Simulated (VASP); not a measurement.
A run of VASP 6.6.1 is set up as follows.

File INCAR:

```
SYSTEM = CoSi2
PREC = Accurate ; ENCUT = 520
EDIFF = 1E-7 ; ISMEAR = 0
SIGMA = 0.15 ; LREAL = .False.
LASPH = .True. ; NELM = 100
ALGO = Normal ; ISIF = 2
LWAVE = .False. ; LCHARG = .True.
GGA = PS ; LELF = .True.
LVHAR = .True. ; NBANDS = 16
```

Contents of KPOINTS:

```
Automatic mesh
0
Gamma
  16 16 16
  0 0 0
```

POSCAR

```
CoSi2
1.0
    0.0000000000      2.6761758768      2.6761758768
    2.6562539720      0.0199219048      2.6562539720
    2.6562539720      2.6562539720      0.0199219048
Co Si
1 2
Direct
    0.0000000000      0.0000000000      0.0000000000
    0.2500000000      0.2500000000      0.2500000000
    0.7500000000      0.7500000000      0.7500000000
```

Potentials or basis: VASP PAW PBE potentials, release 64 (Co, Si).

Run with:

```bash
$ cat potpaw_PBE.64/Co/POTCAR potpaw_PBE.64/Si/POTCAR > POTCAR
$ mpirun -np 1 vasp_std > vasp.out
```

(1) Predict the largest force.

(2) What does it give for the band gap on the k mesh?

(3) Estimate the pressure.

Results:

(1) 0.143 eV/Å.

(2) zero (an odd number of electrons rules out a gap without spin polarisation).

(3) 0.1 GPa.

Caveat: the cell differs from its parent crystal (strain +0.0150 x Voigt [0, 0, 0, 1, 0, 0]); the PAW data sets were made with another functional, which shifts forces and pressure a little; an odd number of electrons without spin polarisation forces a metal; a magnetic or distorted state may lie lower.

Timing: the PBEsol single point behind this (3 atoms in its input) needed 2.5 min (wall time) on one MPI rank of Intel Xeon 6975P-C (Granite Rapids). The host was shared with other jobs.
